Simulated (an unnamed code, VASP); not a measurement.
**GaSb: VASP beside the unnamed code**

```
CELL_PARAMETERS angstrom
4.39385 0.00000 0.00000
-2.19692 3.80519 0.00000
0.00000 0.00000 10.76269
ATOMIC_POSITIONS crystal
Ga 0.00000 0.00000 0.00000
Ga 0.33333 0.66667 0.33333
Ga 0.66667 0.33333 0.66667
Sb 0.66667 0.33333 0.41667
Sb 0.33333 0.66667 0.08333
Sb 0.00000 0.00000 0.75000
```

Alike in both runs: task single point; functional PBE; k mesh 12 × 12 × 4; occupations gaussian, width 0.1 eV; no spin polarisation.

```csv
,VASP,unnamed code
version,VASP 6.6.1,unnamed code
potentials or method,"VASP PAW PBE potentials, release 64 (Ga_d, Sb), cutoff 520 eV","scalar-relativistic, plane waves, PAW"
valence electrons in the cell,54,84
```

```tsv
	VASP	unnamed code	unnamed code less VASP
gap on the k mesh at the Fermi level (eV)	none	none	-
pressure (GPa)	0.1	0.0	-0.07
```

A gap of «none» marks a metal or a gap that the smearing closes. With one functional, cell and mesh, what is left measures potentials, basis and numerics. VASP's potentials hold 54 valence electrons a cell and the unnamed code's 84, so a difference there can come from the potentials and not from the codes.

Spin-orbit coupling is off throughout.

Run times:

|  | VASP | unnamed code |
| --- | --- | --- |
| wall time | not given | 30 s |
| run on | 1 core | 2 threads |
| processor | Intel Xeon 8259CL | Arm Neoverse V1 |
| launch command | `mpirun -np 1 vasp_std > vasp.out` | `dft run input.yaml --threads 2 --pin off --max-ram 5120MiB --backend cpu --events-out ev --progress --plain --runs-dir out` |

Each time is that of a single run on a shared host, so it is rough. A time includes anything else that the run computed. The unnamed code was a development build. These times show the scale of the cost.
